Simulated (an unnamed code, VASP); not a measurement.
# BaTiO3 in VASP and in the unnamed code

File INCAR:

```
SYSTEM = BaTiO3
PREC = Accurate ; ENCUT = 520
EDIFF = 1E-6 ; ISMEAR = 0
SIGMA = 0.02 ; LREAL = .False.
LASPH = .True. ; NELM = 60
ALGO = Normal ; ISIF = 2
LWAVE = .False. ; LCHARG = .False.
GGA = PE ; NBANDS = 28
```

The input KPOINTS:

```
Automatic mesh
0
Gamma
  8 8 8
  0 0 0
```

Contents of POSCAR:

```
BaTiO3
1.0
    4.0192509343      0.0000000000      0.0000000000
    0.0000000000      4.0192509343      0.0000000000
    0.0000000000      0.0000000000      3.9790584249
Ba Ti O
1 1 3
Direct
    0.5000000000      0.5000000000      0.5000000000
    0.0000000000      0.0000000000      0.0000000000
    0.5000000000      0.0000000000      0.0000000000
    0.0000000000      0.5000000000      0.0000000000
    0.0000000000      0.0000000000      0.5000000000
```

Input for the unnamed code:

```yaml
crystal:
  lattice:
    - [4.0192509343, 0.0, 0.0]
    - [0.0, 4.0192509343, 0.0]
    - [0.0, 0.0, 3.9790584249]
  atoms:
    - { symbol: Ba, position: [0.5, 0.5, 0.5] }
    - { symbol: Ti, position: [0.0, 0.0, 0.0] }
    - { symbol: O, position: [0.5, 0.0, 0.0] }
    - { symbol: O, position: [0.0, 0.5, 0.0] }
    - { symbol: O, position: [0.0, 0.0, 0.5] }
basis:
  ecutwfc: 420
kpoints:
  mp_grid: { grid: [8, 8, 8] }
  band_path: { path: [VBM, CBM], npoints: 2 }
hamiltonian:
  xc: pbe
scf:
  occupations: { method: gaussian, width: 0.02 }
output:
  forces: true
  stress: true
  eigenvalues: true
checkpoint:
  read: start.run
  write: ck
  compress: false
  write_wavefunctions: false
  write_every: 100000
```

Alike in both runs: task single point; functional PBE; k mesh 8 × 8 × 8; occupations gaussian, width 0.02 eV; no spin polarisation.

|  | VASP | unnamed code |
| --- | --- | --- |
| version | VASP 6.6.1 | unnamed code |
| potentials or method | VASP PAW PBE potentials, release 64 (Ba_sv, Ti_sv, O) | scalar-relativistic, plane waves, PAW |
| plane-wave cutoff (eV) | 520 | 420 |
| valence electrons in the cell | 40 | 40 |

```tsv
	VASP	unnamed code	unnamed code less VASP
gap on the k mesh at the Fermi level (eV)	1.72	1.79	+0.064
least direct gap on the mesh (eV)	1.87	1.90	+0.026
pressure (GPa)	3.4	1.7	-1.75
traceless stress, the component that is largest in VASP (GPa)	1.32	1.28	-0.044
```

With one functional, cell and mesh, what is left measures potentials, basis and numerics.

Spin-orbit coupling is off throughout.

Run times:

|  | VASP | unnamed code |
| --- | --- | --- |
| wall time | not given | 11 s |
| run on | 1 core | 1 thread |
| processor | AMD EPYC 9R14 (Zen 4) | Arm Neoverse V2 |
| launch command | `mpirun -np 1 vasp_std > vasp.out` | `dft run input.yaml --threads 1 --pin off --max-ram 2560MiB --backend cpu --events-out ev --progress --plain --runs-dir out` |

Each time is that of a single run on a host shared with other jobs, which can slow it. A run may also have computed things that aren't shown. The unnamed code was a development build.
